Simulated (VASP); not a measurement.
# HfN (Fm-3m) in VASP: further runs

Aim: see how the results for HfN move with the level of theory and the settings. Levels: r2SCAN, LDA, PBE+D4. Tasks: single point, relaxation of cell and atoms.

All numbers are computed with VASP 6.6.1; they aren't measurements. Logs are shortened: lines on timing, memory, paths and dates and some standing lists are left out, and cuts for length are marked.

## (1) The cell of the first run

It takes space group Fm-3m (No. 225, cubic). The conventional cell has a = 4.525 Å, b = 4.525 Å, c = 4.525 Å, α = 90.00°, β = 90.00°, γ = 90.00°. Within 3.0 Å of Hf (site symmetry m-3m) lie 6 N at 2.26 Å. N (site symmetry m-3m) has 6 Hf at 2.26 Å within 3.0 Å.

## (2) Single point, r2SCAN

POSCAR

```
HfN
1.0
    3.1999240624      0.0000000000      0.0000000000
    1.5999620312      2.7712155283      0.0000000000
    1.5999620312      0.9237385094      2.6127270562
Hf N
1 1
Direct
    0.0000000000      0.0000000000      0.0000000000
    0.5000000000      0.5000000000      0.5000000000
```

INCAR.step1

```
PREC     = Accurate       # precision mode
ENCUT    = 660            # plane-wave cutoff, eV
ISMEAR   = 1              # smearing method
SIGMA    = 0.05           # smearing width, eV
LREAL    = False          # projectors in reciprocal space
LASPH    = True           # aspherical terms in the spheres
NELM     = 120            # most SCF steps
NBANDS   = 14             # bands
GGA      = PE             # functional
ALGO     = Normal         # electronic algorithm
EDIFF    = 1E-5           # SCF threshold, eV
LWAVE    = True           # write WAVECAR
LCHARG   = False          # write CHGCAR
GGA_COMPAT= False
```

INCAR.step2

```
PREC     = Accurate       # precision mode
ENCUT    = 660            # plane-wave cutoff, eV
EDIFF    = 1E-6           # SCF threshold, eV
ISMEAR   = 1              # smearing method
SIGMA    = 0.05           # smearing width, eV
LREAL    = False          # projectors in reciprocal space
LASPH    = True           # aspherical terms in the spheres
NELM     = 120            # most SCF steps
ALGO     = Normal         # electronic algorithm
ISIF     = 2              # what is computed and relaxed
LWAVE    = False          # write WAVECAR
LCHARG   = False          # write CHGCAR
METAGGA  = R2SCAN         # meta-GGA
LMIXTAU  = True         
NBANDS   = 14             # bands
ISTART   = 1            
GGA_COMPAT= False
```

KPOINTS

```
Automatic mesh
0
Gamma
  13 13 13
```

Potentials or basis: VASP PAW PBE potentials, release 64 (Hf_pv, N).

The run is started by

```console
$ cat potpaw_PBE.64/Hf_pv/POTCAR potpaw_PBE.64/N/POTCAR > POTCAR
$ cp INCAR.step1 INCAR
$ mpirun -np 1 vasp_std > vasp.out
$ cp INCAR.step2 INCAR
$ mpirun -np 1 vasp_std > vasp.out
```

OUTCAR:

```text
PREC = Accurate
   ENCUT = 660
   EDIFF = 1E-6
   ISMEAR = 1
   LREAL = False
   LASPH = True
   NELM = 120
   ISIF = 2
   METAGGA = R2SCAN
   ISTART = 1

 ion  position               nearest neighbor table
   1  0.000  0.000  0.000-   2 2.26   2 2.26   2 2.26   2 2.26   2 2.26   2 2.26
   2  0.500  0.500  0.500-   1 2.26   1 2.26   1 2.26   1 2.26   1 2.26   1 2.26

  LATTYP: Found a face centered cubic cell.
 ALAT       =     4.5253760077

  Lattice vectors:

 A1 = (   3.1999240624,   0.0000000000,   0.0000000000)
 A2 = (   1.5999620312,   2.7712155283,   0.0000000000)
 A3 = (   1.5999620312,   0.9237385094,   2.6127270562)

Analysis of symmetry for initial positions (statically):
=====================================================================
 Subroutine PRICEL returns:
 Original cell was already a primitive cell.

 Routine SETGRP: Setting up the symmetry group for a
 face centered cubic supercell.

 Subroutine GETGRP returns: Found 48 space group operations
 (whereof 48 operations were pure point group operations)
 out of a pool of 48 trial point group operations.

The static configuration has the point symmetry O_h .

Analysis of symmetry for dynamics (positions and initial velocities):
=====================================================================
 Subroutine PRICEL returns:
 Original cell was already a primitive cell.

 Routine SETGRP: Setting up the symmetry group for a
 face centered cubic supercell.

 Subroutine GETGRP returns: Found 48 space group operations
 (whereof 48 operations were pure point group operations)
 out of a pool of 48 trial point group operations.

The dynamic configuration has the point symmetry O_h .

 Subroutine INISYM returns: Found 48 space group operations
 (whereof 48 operations are pure point group operations),
 and found     1 'primitive' translations

----------------------------------------------------------------------------------------

                                     Primitive cell

  volume of cell :      23.1688

  direct lattice vectors                    reciprocal lattice vectors
     3.199924062  0.000000000  0.000000000     0.312507416 -0.180426241 -0.127580618
     1.599962031  2.771215528  0.000000000     0.000000000  0.360852481 -0.127580618
     1.599962031  0.923738509  2.612727056     0.000000000  0.000000000  0.382741855

  length of vectors
     3.199924062  3.199924062  3.199924062     0.382741855  0.382741855  0.382741855

  position of ions in fractional coordinates (direct lattice)
     0.000000000  0.000000000  0.000000000
     0.500000000  0.500000000  0.500000000

  ion indices of the primitive-cell ions
   primitive index   ion index
                 1           1
                 2           2

----------------------------------------------------------------------------------------

 KPOINTS: Automatic mesh

Automatic generation of k-mesh.
 Grid dimensions read from file:
 generate k-points for:   13   13   13

 Generating k-lattice:

  Cartesian coordinates                     Fractional coordinates (reciprocal lattice)
     0.024039032 -0.013878942 -0.009813894     0.076923077  0.000000000  0.000000000
     0.000000000  0.027757883 -0.009813894     0.000000000  0.076923077  0.000000000
     0.000000000  0.000000000  0.029441681     0.000000000  0.000000000  0.076923077

  Length of vectors
     0.029441681  0.029441681  0.029441681

  Shift w.r.t. Gamma in fractional coordinates (k-lattice)
     0.000000000  0.000000000  0.000000000

 Subroutine IBZKPT returns following result:
 ===========================================

 Found     84 irreducible k-points:

 Following reciprocal coordinates:
            Coordinates               Weight
  0.000000  0.000000  0.000000      1.000000
  0.076923 -0.000000 -0.000000      8.000000
  0.153846  0.000000 -0.000000      8.000000
  0.230769 -0.000000 -0.000000      8.000000
  0.307692  0.000000 -0.000000      8.000000
  0.384615 -0.000000 -0.000000      8.000000
[... 16 lines left out ...]
  0.384615  0.153846 -0.000000     24.000000
  0.461538  0.153846 -0.000000     24.000000
 [... further k-points ...]
   k-points           NKPTS =     84   k-points in BZ     NKDIM =     84   number of bands    NBANDS=     14
   number of dos      NEDOS =    301   number of ions     NIONS =      2
   total plane-waves  NPLWV =  21952
   dimension x,y,z NGX =    28 NGY =   28 NGZ =   28
   dimension x,y,z NGXF=    56 NGYF=   56 NGZF=   56
   ions per type =               1   1
   NGX,Y,Z   is equivalent  to a cutoff of  14.55, 14.55, 14.55 a.u.
   NGXF,Y,Z  is equivalent  to a cutoff of  29.09, 29.09, 29.09 a.u.
 SYSTEM =  unknown system
   PREC   = accura    normal or accurate (medium, high low for compatibility)
   ISTART =      1    job   : 0-new  1-cont  2-samecut
   ICHARG =      0    charge: 1-file 2-atom 10-const
   ISPIN  =      1    spin polarized calculation?
   LNONCOLLINEAR =      F non collinear calculations
   LSORBIT =      F    spin-orbit coupling
   LASPH  =      T    aspherical Exc in radial PAW
   ENCUT  =  660.0 eV  48.51 Ry    6.96 a.u.   6.70  6.70  6.70*2*pi/ulx,y,z
   NELM   =    120;   NELMIN=  2; NELMDL=  0     # of ELM steps
   EDIFF  = 0.1E-05   stopping-criterion for ELM
   LREAL  =      F    real-space projection
   EDIFFG = 0.1E-04   stopping-criterion for IOM
   NSW    =      0    number of steps for IOM
   IBRION =     -1    ionic relax: 0-MD 1-quasi-New 2-CG
   NFREE  =      0    steps in history (QN), initial steepest desc. (CG)
   ISIF   =      2    stress and relaxation
   ISYM   =      2    0-nonsym 1-usesym 2-fastsym
   POTIM  = 0.5000    time-step for ionic-motion
   TEBEG  =    0.0;   TEEND  =   0.0 temperature during run
   PSTRESS=    0.0 pullay stress
   NELECT =      15.0000    total number of electrons
   NUPDOWN=      -1.0000    fix difference up-down
   EMIN   =  10.00;   EMAX   =-10.00  energy-range for DOS
   EFERMI =   0.00;   METHOD = LEGACY
   ISMEAR =     1;   SIGMA  =   0.05  broadening in eV -4-tet -1-fermi 0-gaus
   EFERMI_NEDOS =   21; number of points for ismear=-14 and -15
   IALGO  =     38    algorithm
   IMIX   =      4    mixing-type and parameters
     AMIX     =   0.40;   BMIX     =  1.00
     AMIX_MAG =   1.60;   BMIX_MAG =  1.00
  volume/ion in A,a.u.               =      11.58        78.18
  Fermi-wavevector in a.u.,A,eV,Ry     =   1.416241  2.676308 27.289740  2.005739
  Thomas-Fermi vector in A             =   2.537596
   LORBIT       =      0    0 simple, 1 ext, 2 COOP (PROOUT), +10 PAW based schemes
   METAGGA = R2SCAN    functional components
   LHFCALC =     F    Hartree Fock is set to
   AEXX    =    0.0000 exact exchange contribution
   IVDW    =     0    specifies the selected vdW correction
   LEPSILON=     F    determine dielectric tensor
   LRPA    =     F    only Hartree local field effects (RPA)
 non-spin polarized calculation
 Methfessel and Paxton  Order N= 1 SIGMA  =   0.05
  energy-cutoff  :      660.00
  volume of cell :       23.17
 maximum number of plane-waves:       911
   NGX = 13   NGY = 13   NGZ = 13

 number of electron      15.0000001 magnetization

 Free energy of the ion-electron system (eV)
  ---------------------------------------------------
  ext. energy  EPLUGINS =         0.00000000
  ---------------------------------------------------
  free energy    TOTEN  =       -58.23358169 eV

  energy without entropy =      -58.23333694  energy(sigma->0) =      -58.23350011

 E-fermi :   8.5916     XC(G=0): -13.5311

 val. band max:        8.5599682122   @ k =   0.1538   0.0000  -0.0000
 cond. band min:       8.6045268382   @ k =  -0.3846   0.3077   0.0000
 fundamental gap:      0.0445586260
 Fermi energy:         8.5915974895

 k-point     1 :       0.0000    0.0000    0.0000
  band No.  band energies     occupation
      1     -24.0665      2.00000
      2     -24.0665      2.00000
      3     -24.0665      2.00000
      4     -10.1836      2.00000
      5       5.0673      2.00000
      6       5.0673      2.00000
      7       5.0673      2.00000
      8       8.1508      2.00000
      9       8.1508      2.00000
     10       8.1508      2.00000
     11      10.4876      0.00000
     12      10.4876      0.00000
     13      10.5052      0.00000
     14      18.5338      0.00000

 k-point     2 :       0.0769   -0.0000   -0.0000
  band No.  band energies     occupation
      1     -24.1264      2.00000
      2     -24.0712      2.00000
      3     -24.0712      2.00000
      4     -10.0490      2.00000
      5       4.4921      2.00000
      6       4.7294      2.00000
      7       4.7294      2.00000
      8       8.3002      2.00000
      9       8.3510      2.00000
     10       8.3510      2.00000
     11      10.9395      0.00000
     12      10.9423      0.00000
     13      10.9423      0.00000
     14      18.9988      0.00000

 k-point     3 :       0.1538    0.0000   -0.0000
  band No.  band energies     occupation
      1     -24.2884      2.00000
      2     -24.0843      2.00000
      3     -24.0843      2.00000
      4      -9.6708      2.00000
      5       3.2754      2.00000
      6       3.9998      2.00000
      7       3.9998      2.00000
      8       8.5600      1.86820
      9       8.8708     -0.00000
     10       8.8708     -0.00000
     11      11.9810      0.00000
     12      12.0771      0.00000
     13      12.0771      0.00000
     14      19.4411      0.00000
[... 324 lines left out ...]
 k-point    23 :       0.3846    0.1538   -0.0000
  band No.  band energies     occupation
      1     -24.7622      2.00000
      2     -24.2091      2.00000
      3     -24.2006      2.00000
      4      -8.3943      2.00000
      5       0.5652      2.00000
      6       2.4833      2.00000
      7       2.9758      2.00000
      8       8.0901      2.00000
      9      12.0306      0.00000
     10      12.1404      0.00000
     11      13.7437      0.00000
     12      14.1270      0.00000
     13      17.2682      0.00000
     14      19.4406      0.00000

 k-point    24 :       0.4615    0.1538   -0.0000
  band No.  band energies     occupation
      1     -24.8839      2.00000
      2     -24.2472      2.00000
      3     -24.2010      2.00000
      4      -8.0336      2.00000
      5       0.0994      2.00000
      6       2.1295      2.00000
      7       2.4918      2.00000
      8       9.0547     -0.00000
      9      12.3403      0.00000
     10      12.5655      0.00000
     11      14.4299      0.00000
     12      15.5861      0.00000
     13      17.5881      0.00000
     14      19.4394      0.00000

 [... further k-points ...]

------------------------ aborting loop because EDIFF is reached ----------------------------------------

  FORCE on cell =-STRESS in cart. coord.  units (eV):
  Direction    XX          YY          ZZ          XY          YZ          ZX
  --------------------------------------------------------------------------------------
  -------------------------------------------------------------------------------------
  Total       -0.3837687     -0.3837687     -0.3837687      0.0000000      0.0000000      0.0000000
  in kB      -26.5384831    -26.5384831    -26.5384831      0.0000000      0.0000000      0.0000000
  external PRESSURE =     -26.5384831 kB  Pullay stress =       0.0000000 kB

 VOLUME and BASIS-vectors are now :
 -----------------------------------------------------------------------------
  energy-cutoff  :      660.00
  volume of cell :       23.17
      direct lattice vectors                 reciprocal lattice vectors
     3.199924062  0.000000000  0.000000000     0.312507416 -0.180426241 -0.127580618
     1.599962031  2.771215528  0.000000000     0.000000000  0.360852481 -0.127580618
     1.599962031  0.923738509  2.612727056     0.000000000  0.000000000  0.382741855

 POSITION                                       TOTAL-FORCE (eV/Angst)
 -----------------------------------------------------------------------------------
      0.00000      0.00000      0.00000        -0.000000     -0.000000      0.000000
      3.19992      1.84748      1.30636         0.000000      0.000000      0.000000
 -----------------------------------------------------------------------------------
    total drift:                                0.000000      0.000000      0.000000

  FREE ENERGIE OF THE ION-ELECTRON SYSTEM (eV)
  ---------------------------------------------------
  free  energy   TOTEN  =       -58.2335816893 eV

  energy  without entropy=      -58.2333369423  energy(sigma->0) =      -58.23350011
```

Wall time 4.7 min (1 thread of Intel Xeon 8481C, shared host); peak memory 0.2 GiB.

Results:

| Quantity | Value |
| --- | --- |
| Free energy | -58.2336 eV |
| Pressure | -2.7 GPa |
| Band gap on the k mesh | zero (an odd number of electrons rules out a gap without spin polarisation) |

Levels at points of the mesh, in eV from the Fermi level:
```csv
k point,band 5,band 6,band 7,band 8,band 9,band 10,band 11,band 12
"(0.00, 0.00, 0.00)",-3.52,-3.52,-3.52,-0.44,-0.44,-0.44,1.90,1.90
```

Caveat: the PAW data sets were made with another functional, which shifts forces and pressure a little; spin-orbit coupling is left out, which moves the levels of the heavy elements; an odd number of electrons without spin polarisation forces a metal; a magnetic or distorted state may lie lower.

## (3) Relaxation of cell and atoms, r2SCAN

This run uses another cell than the first one, of 11.48 Å³/atom.

POSCAR

```
HfN
1.0
    3.1904660000      0.0000000000      0.0000000000
    1.5952330000      2.7630246059      0.0000000000
    1.5952330000      0.9210082020      2.6050045806
Hf N
1 1
Direct
    0.0000000000      0.0000000000      0.0000000000
    0.5000000000      0.5000000000      0.5000000000
```

INCAR.step1

```
SYSTEM = HfN
PREC = Accurate ; ENCUT = 660
ISMEAR = 1 ; SIGMA = 0.05
LREAL = .FALSE. ; LASPH = .TRUE.
NELM = 120 ; GGA = PE
ALGO = Normal ; EDIFF = 1E-5
LWAVE = .TRUE. ; LCHARG = .FALSE.
GGA_COMPAT = .FALSE. ; IBRION = 2
ISIF = 3 ; EDIFFG = -0.005
NELMIN = 4 ; NSW = 100
```

INCAR.step2

```
SYSTEM = HfN
PREC = Accurate ; ENCUT = 660
EDIFF = 1E-7 ; ISMEAR = 1
SIGMA = 0.05 ; LREAL = .FALSE.
LASPH = .TRUE. ; NELM = 120
ALGO = Normal ; ISIF = 3
LWAVE = .FALSE. ; LCHARG = .FALSE.
METAGGA = R2SCAN ; LMIXTAU = .TRUE.
IBRION = 2 ; NSW = 60
EDIFFG = -0.005 ; ISTART = 1
GGA_COMPAT = .FALSE. ; NELMIN = 4
```

KPOINTS

```
Automatic mesh
0
G
  13 13 13
  0 0 0
```

Potentials or basis: VASP PAW PBE potentials, release 64 (Hf_pv, N).

The run is started by

```console
$ cat potpaw_PBE.64/Hf_pv/POTCAR potpaw_PBE.64/N/POTCAR > POTCAR
$ cp INCAR.step1 INCAR
$ mpirun -np 1 vasp_std > vasp.out
$ cp INCAR.step2 INCAR
$ mpirun -np 1 vasp_std > vasp.out
```

Run time: 9.3 min. Hardware: 1 thread of Intel Xeon 8481C, shared host; peak memory 0.2 GiB.

It converged, with:

| Quantity | Value |
| --- | --- |
| Free energy | -58.2351 eV |
| Relaxed volume | 11.48 Å³/atom |
| Relaxed cell | a = 3.190 Å, b = 3.190 Å, c = 3.190 Å, α = 60.00°, β = 60.00°, γ = 60.00° |
| Space group after relaxing (to 0.1 Å) | Fm-3m (No. 225) |
| Energy gained by relaxing | 0.0 meV/atom |
| Ionic steps | 3 |
| Pressure after relaxing | -0.1 GPa |
| Band gap on the k mesh | zero (an odd number of electrons rules out a gap without spin polarisation) |

Final structure:
```
Hf N
1.0
     3.19021    0.00000    0.00000
     1.59510    2.76280    0.00000
     1.59510    0.92093    2.60479
Hf N
1 1
Direct
  0.00000 0.00000 0.00000
  0.50000 0.50000 0.50000
```

Levels at points of the mesh, in eV from the Fermi level:
| k point | band 6 | band 7 | band 8 | band 9 | band 10 | band 11 |
| --- | --- | --- | --- | --- | --- | --- |
| (0.00, 0.00, 0.00) | -3.54 | -3.54 | -0.45 | -0.45 | -0.45 | 2.00 |

Caveat: the PAW data sets were made with another functional, which shifts forces and pressure a little; spin-orbit coupling is left out, which moves the levels of the heavy elements; an odd number of electrons without spin polarisation forces a metal; a magnetic or distorted state may lie lower.

[end of part 1 of 2]

The gap in the log of VASP goes by the Fermi energy; the results here count the filled bands.